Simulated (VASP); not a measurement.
# MoS2 in VASP: single point with PBEsol+D3(BJ)

Aim: the single point of MoS2 with PBEsol+D3(BJ).

Everything below comes from runs of VASP 6.6.1. Logs are shortened: lines on timing, memory, paths and dates and some standing lists are left out, and cuts for length are marked.

### 1 The cell of the first run

The cell holds a slab with vacuum, 3 atoms: a = 3.146 Å, b = 3.146 Å, c = 24.520 Å, α = 90.00°, β = 90.00°, γ = 120.00°.

### 2 Single point, PBEsol+D3(BJ)

File INCAR:

```
ALGO     = Normal         # electronic algorithm
DIPOL    = 0.5 0.5 0.379
EDIFF    = 1E-6           # SCF threshold, eV
ENCUT    = 400            # plane-wave cutoff, eV
GGA      = PS             # functional
GGA_COMPAT= False        
IDIPOL   = 3            
ISIF     = 2              # what is computed and relaxed
ISMEAR   = 0              # smearing method
IVDW     = 12             # dispersion correction
LASPH    = True           # aspherical terms in the spheres
LCHARG   = False          # write CHGCAR
LDIPOL   = True         
LREAL    = False          # projectors in reciprocal space
LWAVE    = False          # write WAVECAR
NBANDS   = 20             # bands
NELM     = 120            # most SCF steps
NELMDL   = -8           
PREC     = Accurate       # precision mode
SIGMA    = 0.04           # smearing width, eV
```

File KPOINTS:

```
k-points
0
Gamma
  12 12 1
```

File POSCAR:

```
MoS2
1.0
    3.1462497499      0.0000000000      0.0000000000
   -1.5731248750      2.7247322101      0.0000000000
    0.0000000000      0.0000000000     24.5200000000
S Mo
2 1
Direct
    0.6666666667      0.3333333333      0.3154299805
    0.6666666667      0.3333333333      0.4420449570
    0.3333333333      0.6666666667      0.3787419610
```

Potentials or basis: VASP PAW PBE potentials, release 64 (S, Mo_sv).

The run is started by

```bash
> cat potpaw_PBE.64/S/POTCAR potpaw_PBE.64/Mo_sv/POTCAR > POTCAR
> mpirun -np 1 vasp_std > vasp.out
```

OUTCAR:

```text
EDIFF = 1E-6
   ENCUT = 400
   GGA = PS
   ISIF = 2
   ISMEAR = 0
   IVDW = 12
   LASPH = True
   LREAL = False
   NELM = 120
   NELMDL = -8
   PREC = Accurate
 IVDW          = 12

 ion  position               nearest neighbor table
   1  0.667  0.333  0.315-   3 2.39   3 2.39   3 2.39
   2  0.667  0.333  0.442-   3 2.39   3 2.39   3 2.39
   3  0.333  0.667  0.379-   2 2.39   2 2.39   2 2.39   1 2.39   1 2.39   1 2.39

  LATTYP: Found a hexagonal cell.
 ALAT       =     3.1462497499
 C/A-ratio  =     7.7934054665

  Lattice vectors:

 A1 = (   3.1462497499,   0.0000000000,   0.0000000000)
 A2 = (  -1.5731248750,   2.7247322101,   0.0000000000)
 A3 = (   0.0000000000,   0.0000000000,  24.5200000000)

Analysis of symmetry for initial positions (statically):
=====================================================================
 Subroutine PRICEL returns:
 Original cell was already a primitive cell.

 Routine SETGRP: Setting up the symmetry group for a
 hexagonal supercell.

 Subroutine GETGRP returns: Found 12 space group operations
 (whereof  6 operations were pure point group operations)
 out of a pool of 24 trial point group operations.

The static configuration has the point symmetry C_3v.
 The point group associated with its full space group is D_3h.

Analysis of symmetry for dynamics (positions and initial velocities):
=====================================================================
 Subroutine PRICEL returns:
 Original cell was already a primitive cell.

 Routine SETGRP: Setting up the symmetry group for a
 hexagonal supercell.

 Subroutine GETGRP returns: Found 12 space group operations
 (whereof  6 operations were pure point group operations)
 out of a pool of 24 trial point group operations.

The dynamic configuration has the point symmetry C_3v.
 The point group associated with its full space group is D_3h.

 Subroutine INISYM returns: Found 12 space group operations
 (whereof  6 operations are pure point group operations),
 and found     1 'primitive' translations

----------------------------------------------------------------------------------------

                                     Primitive cell

  volume of cell :     210.2023

  direct lattice vectors                    reciprocal lattice vectors
     3.146249750  0.000000000  0.000000000     0.317838722  0.183504272  0.000000000
    -1.573124875  2.724732210  0.000000000     0.000000000  0.367008544  0.000000000
     0.000000000  0.000000000 24.520000000     0.000000000  0.000000000  0.040783034

  length of vectors
     3.146249750  3.146249750 24.520000000     0.367008544  0.367008544  0.040783034

  position of ions in fractional coordinates (direct lattice)
     0.666666667  0.333333333  0.315429980
     0.666666667  0.333333333  0.442044957
     0.333333333  0.666666667  0.378741961

  ion indices of the primitive-cell ions
   primitive index   ion index
                 1           1
                 2           2
                 3           3

----------------------------------------------------------------------------------------

 KPOINTS: k-points

Automatic generation of k-mesh.
 Grid dimensions read from file:
 generate k-points for:   12   12    1

 Generating k-lattice:

  Cartesian coordinates                     Fractional coordinates (reciprocal lattice)
     0.026486560  0.015292023  0.000000000     0.083333333  0.000000000  0.000000000
     0.000000000  0.030584045  0.000000000     0.000000000  0.083333333  0.000000000
     0.000000000  0.000000000  0.040783034     0.000000000  0.000000000  1.000000000

  Length of vectors
     0.030584045  0.030584045  0.040783034

  Shift w.r.t. Gamma in fractional coordinates (k-lattice)
     0.000000000  0.000000000  0.000000000

 Subroutine IBZKPT returns following result:
 ===========================================

 Found     19 irreducible k-points:

 Following reciprocal coordinates:
            Coordinates               Weight
  0.000000  0.000000  0.000000      1.000000
  0.083333  0.000000  0.000000      6.000000
  0.166667  0.000000  0.000000      6.000000
  0.250000  0.000000  0.000000      6.000000
  0.333333  0.000000  0.000000      6.000000
  0.416667  0.000000  0.000000      6.000000
[... 11 lines left out ...]
  0.333333  0.250000  0.000000     12.000000
  0.333333  0.333333  0.000000      2.000000
   k-points           NKPTS =     19   k-points in BZ     NKDIM =     19   number of bands    NBANDS=     20
   number of dos      NEDOS =    301   number of ions     NIONS =      3
   total plane-waves  NPLWV =  92160
   dimension x,y,z NGX =    24 NGY =   24 NGZ =  160
   dimension x,y,z NGXF=    48 NGYF=   48 NGZF=  320
   ions per type =               2   1
   NGX,Y,Z   is equivalent  to a cutoff of  12.68, 12.68, 10.85 a.u.
   NGXF,Y,Z  is equivalent  to a cutoff of  25.36, 25.36, 21.70 a.u.
 SYSTEM =  unknown system
   PREC   = accura    normal or accurate (medium, high low for compatibility)
   ISTART =      0    job   : 0-new  1-cont  2-samecut
   ICHARG =      2    charge: 1-file 2-atom 10-const
   ISPIN  =      1    spin polarized calculation?
   LNONCOLLINEAR =      F non collinear calculations
   LSORBIT =      F    spin-orbit coupling
   LASPH  =      T    aspherical Exc in radial PAW
   ENCUT  =  400.0 eV  29.40 Ry    5.42 a.u.   5.13  5.13 39.99*2*pi/ulx,y,z
   NELM   =    120;   NELMIN=  2; NELMDL= -8     # of ELM steps
   EDIFF  = 0.1E-05   stopping-criterion for ELM
   LREAL  =      F    real-space projection
[... 7 lines left out ...]
   TEBEG  =    0.0;   TEEND  =   0.0 temperature during run
   PSTRESS=    0.0 pullay stress
   NELECT =      26.0000    total number of electrons
   NUPDOWN=      -1.0000    fix difference up-down
   EMIN   =  10.00;   EMAX   =-10.00  energy-range for DOS
   EFERMI =   0.00;   METHOD = LEGACY
   ISMEAR =     0;   SIGMA  =   0.04  broadening in eV -4-tet -1-fermi 0-gaus
   EFERMI_NEDOS =   21; number of points for ismear=-14 and -15
   IALGO  =     38    algorithm
   IMIX   =      4    mixing-type and parameters
     AMIX     =   0.40;   BMIX     =  1.00
     AMIX_MAG =   1.60;   BMIX_MAG =  1.00
  volume/ion in A,a.u.               =      70.07       472.84
  Fermi-wavevector in a.u.,A,eV,Ry     =   0.815681  1.541413  9.052429  0.665335
  Thomas-Fermi vector in A             =   1.925812
   LORBIT       =      0    0 simple, 1 ext, 2 COOP (PROOUT), +10 PAW based schemes
   GGA     = PS    functional components
   LHFCALC =     F    Hartree Fock is set to
   AEXX    =    0.0000 exact exchange contribution
   IVDW    =    12    specifies the selected vdW correction
   LEPSILON=     F    determine dielectric tensor
   LRPA    =     F    only Hartree local field effects (RPA)
 non-spin polarized calculation
 Gauss-broadening in eV      SIGMA  =   0.04
  energy-cutoff  :      400.00
  volume of cell :      210.20
 maximum number of plane-waves:      3847
 NGX is ok and might be reduce to    24
   NGX = 11   NGY = 11   NGZ = 79

 dipolmoment           0.000000      0.000000     -0.000001 electrons x Angstroem

 number of electron      26.0000000 magnetization

 dipolmoment           0.000000      0.000000      0.001503 electrons x Angstroem

 Free energy of the ion-electron system (eV)
  ---------------------------------------------------
  ext. energy  EPLUGINS =         0.00000000
  ---------------------------------------------------
  free energy    TOTEN  =       -23.42240754 eV

  energy without entropy =      -23.42240754  energy(sigma->0) =      -23.42240754

 E-fermi :  -2.3922     XC(G=0):  -3.1660

 val. band max:       -2.7241757668   @ k =   0.3333   0.3333   0.0000
 cond. band min:      -0.9420534525   @ k =   0.3333   0.3333   0.0000
 fundamental gap:      1.7821223143
 Fermi energy:        -2.3922133881

 k-point     1 :       0.0000    0.0000    0.0000
  band No.  band energies     occupation
      1     -63.4133      2.00000
      2     -37.6261      2.00000
      3     -37.3699      2.00000
      4     -37.3699      2.00000
      5     -16.9356      2.00000
      6     -15.5566      2.00000
[... 12 lines left out ...]
     19       2.9539      0.00000
     20       3.3871      0.00000

 k-point     2 :       0.0833    0.0000    0.0000
  band No.  band energies     occupation
      1     -63.4103      2.00000
      2     -37.6203      2.00000
      3     -37.3993      2.00000
      4     -37.3766      2.00000
      5     -16.8263      2.00000
      6     -15.5128      2.00000
[... 12 lines left out ...]
     19       3.0934      0.00000
     20       3.5625      0.00000

 k-point     3 :       0.1667    0.0000    0.0000
  band No.  band energies     occupation
      1     -63.4022      2.00000
      2     -37.6044      2.00000
      3     -37.4792      2.00000
      4     -37.3946      2.00000
      5     -16.5154      2.00000
      6     -15.3881      2.00000
[... 12 lines left out ...]
     19       3.4999      0.00000
     20       3.9894      0.00000

 k-point     4 :       0.2500    0.0000    0.0000
  band No.  band energies     occupation
      1     -63.3910      2.00000
      2     -37.5869      2.00000
      3     -37.5826      2.00000
      4     -37.4194      2.00000
      5     -16.0543      2.00000
      6     -15.2046      2.00000
[... 12 lines left out ...]
     19       4.1337      0.00000
     20       4.6563      0.00000

 k-point     5 :       0.3333    0.0000    0.0000
  band No.  band energies     occupation
      1     -63.3799      2.00000
      2     -37.6927      2.00000
      3     -37.5606      2.00000
      4     -37.4439      2.00000
      5     -15.5345      2.00000
      6     -15.0025      2.00000
[... 12 lines left out ...]
     19       4.8187      0.00000
     20       5.2705      0.00000

 k-point     6 :       0.4167    0.0000    0.0000
  band No.  band energies     occupation
      1     -63.3717      2.00000
      2     -37.7691      2.00000
      3     -37.5446      2.00000
      4     -37.4618      2.00000
      5     -15.0988      2.00000
      6     -14.8394      2.00000
[... 12 lines left out ...]
     19       5.0796      0.00000
     20       5.3430      0.00000

 k-point     7 :       0.5000    0.0000    0.0000
  band No.  band energies     occupation
      1     -63.3687      2.00000
      2     -37.7967      2.00000
      3     -37.5387      2.00000
      4     -37.4682      2.00000
      5     -14.9230      2.00000
      6     -14.7759      2.00000
[... 12 lines left out ...]
     19       5.1875      0.00000
     20       5.6452      0.00000
[... 162 lines left out ...]
 k-point    15 :       0.3333    0.1667    0.0000
  band No.  band energies     occupation
      1     -63.3687      2.00000
      2     -37.7437      2.00000
      3     -37.5388      2.00000
      4     -37.5240      2.00000
      5     -14.9459      2.00000
      6     -14.7559      2.00000
[... 12 lines left out ...]
     19       6.0073      0.00000
     20       6.0264      0.00000

 k-point    16 :       0.4167    0.1667    0.0000
  band No.  band energies     occupation
      1     -63.3661      2.00000
      2     -37.7621      2.00000
      3     -37.5356      2.00000
      4     -37.5337      2.00000
      5     -14.7920      2.00000
      6     -14.6944      2.00000
[... 12 lines left out ...]
     19       6.5303      0.00000
     20       6.5497      0.00000

 k-point    17 :       0.2500    0.2500    0.0000
  band No.  band energies     occupation
      1     -63.3687      2.00000
      2     -37.7185      2.00000
      3     -37.5500      2.00000
      4     -37.5387      2.00000
      5     -14.9534      2.00000
      6     -14.7491      2.00000
[... 12 lines left out ...]
     19       5.7441      0.00000
     20       6.0435      0.00000

 k-point    18 :       0.3333    0.2500    0.0000
  band No.  band energies     occupation
      1     -63.3646      2.00000
      2     -37.7237      2.00000
      3     -37.5925      2.00000
      4     -37.5307      2.00000
      5     -14.7164      2.00000
      6     -14.6443      2.00000
[... 12 lines left out ...]
     19       5.5794      0.00000
     20       6.6647      0.00000

 k-point    19 :       0.3333    0.3333    0.0000
  band No.  band energies     occupation
      1     -63.3631      2.00000
      2     -37.6920      2.00000
      3     -37.6421      2.00000
      4     -37.5278      2.00000
      5     -14.6314      2.00000
      6     -14.5992      2.00000
[... 12 lines left out ...]
     19       4.9368      0.00000
     20       6.9584      0.00000

------------------------ aborting loop because EDIFF is reached ----------------------------------------

 vacuum level on the upper side and lower side of the slab       (xc-potential included)         0.004        -0.026

 Edisp (eV)   -0.73683

 E8    (eV) :    -0.4831

  FORCE on cell =-STRESS in cart. coord.  units (eV):
  Direction    XX          YY          ZZ          XY          YZ          ZX
  --------------------------------------------------------------------------------------
  -------------------------------------------------------------------------------------
  Total      -0.92780    -0.92780    -0.01526     0.00000     0.00000     0.00000
  in kB      -7.07173    -7.07173    -0.11635     0.00000     0.00000     0.00000
  external pressure =       -4.75 kB  Pullay stress =        0.00 kB

 VOLUME and BASIS-vectors are now :
 -----------------------------------------------------------------------------
  energy-cutoff  :      400.00
  volume of cell :      210.20
      direct lattice vectors                 reciprocal lattice vectors
     3.146249750  0.000000000  0.000000000     0.317838722  0.183504272  0.000000000
    -1.573124875  2.724732210  0.000000000     0.000000000  0.367008544  0.000000000
     0.000000000  0.000000000 24.520000000     0.000000000  0.000000000  0.040783034

 POSITION                                       TOTAL-FORCE (eV/Angst)
 -----------------------------------------------------------------------------------
      1.57312      0.90824      7.73434         0.000000     -0.000000     -0.032354
      1.57312      0.90824     10.83894         0.000000     -0.000000      0.032354
     -0.00000      1.81649      9.28675        -0.000000      0.000000      0.000000
 -----------------------------------------------------------------------------------
    total drift:                                0.000000      0.000000      0.223688

  FREE ENERGIE OF THE ION-ELECTRON SYSTEM (eV)
  ---------------------------------------------------
  free  energy   TOTEN  =       -24.1592387619 eV

  energy  without entropy=      -24.1592387619  energy(sigma->0) =      -24.15923876

 vacuum level on the upper side and lower side of the slab         3.233         3.202
```

Run time: 1.8 min. Hardware: 1 thread of Intel Xeon (Emerald Rapids), shared host; peak memory 0.28 GiB.

Results:

```yaml
Free_energy: -24.1592 eV
Largest_force: 0.032 eV/Å
Band_gap_on_the_k_mesh: 1.78 eV
Dispersion_energy_per_atom: -0.246 eV
```

Forces on the atoms (eV/Å):
```
S    0.000  0.000 -0.032
S    0.000  0.000  0.032
Mo   0.000  0.000  0.000
```

Levels at points of the mesh, in eV from the valence-band top:
| k point | band 9 | band 10 | band 11 | band 12 | band 13 | band 14 | band 15 | band 16 | band 17 | band 18 |
| --- | --- | --- | --- | --- | --- | --- | --- | --- | --- | --- |
| (0.00, 0.00, 0.00) | -2.64 | -1.82 | -1.48 | -1.48 | -0.03 | 2.89 | 2.89 | 3.18 | 3.18 | 5.53 |
| (0.50, 0.00, 0.00) | -4.17 | -3.22 | -1.90 | -0.90 | -0.65 | 2.39 | 2.91 | 3.98 | 4.51 | 6.21 |

Caveat: the PAW data sets were made with another functional, which shifts forces and pressure a little.
